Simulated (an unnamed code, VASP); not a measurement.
## MnS in VASP and in the unnamed code

```xyz
2
Lattice="0.0000 2.4735 2.4735 2.4735 0.0000 2.4735 2.4735 2.4735 0.0000" Properties=species:S:1:pos:R:3 pbc="T T T"
Mn    0.0000    0.0000    0.0000
S     3.7102    3.7102    3.7102
```

Alike in both runs: functional r2SCAN; k mesh 9 × 9 × 9; occupations fermi-dirac, width 0.05 eV; collinear spin; Hubbard terms Mn d U = 4.0 eV.

|  | VASP | unnamed code |
| --- | --- | --- |
| version | VASP 6.6.1 | unnamed code |
| potentials or method | VASP PAW PBE potentials, release 64 (Mn_pv, S) | unnamed-code PAW |
| plane-wave cutoff (eV) | 520 | 500 |
| valence electrons in the cell | 19 | 21 |
| task | single point | band structure |

VASP gave:

- gap on the k mesh at the Fermi level (eV): none
- net moment per atom (μB): 2.36
- size of the moment on the site where the two differ most (μB): 4.35

**Question.** Which values does the unnamed code return?

**Answer.** gap on the k mesh at the Fermi level (eV): none; net moment per atom (μB): 2.43; size of the moment on the site where the two differ most (μB): 3.96.

VASP's potentials were made for PBE, not for r2SCAN. Site moments also hang on the region over which each program counts them. The programs project onto different local orbitals, so the same U acts differently, and such runs can settle in different states. A gap of «none» marks a metal or a gap that the smearing closes. VASP's potentials hold 19 valence electrons a cell and the unnamed code's 21, so a difference there can come from the potentials and not from the codes.

Noted on the unnamed code's run: the magnetic or orbital state may not be the lowest.

How long it took:

- unnamed code: 6.8 s of wall time on 2 threads of an AMD EPYC 9R45 (Zen 5), started by `dft run input.yaml --threads 2 --pin off --max-ram 5632MiB --backend cpu --events-out ev --progress --plain --runs-dir out`.

Each time is that of a single run on a host shared with other jobs, which can slow it. A run may also have computed things that aren't shown. The unnamed code was a development build. These times show the scale of the cost.
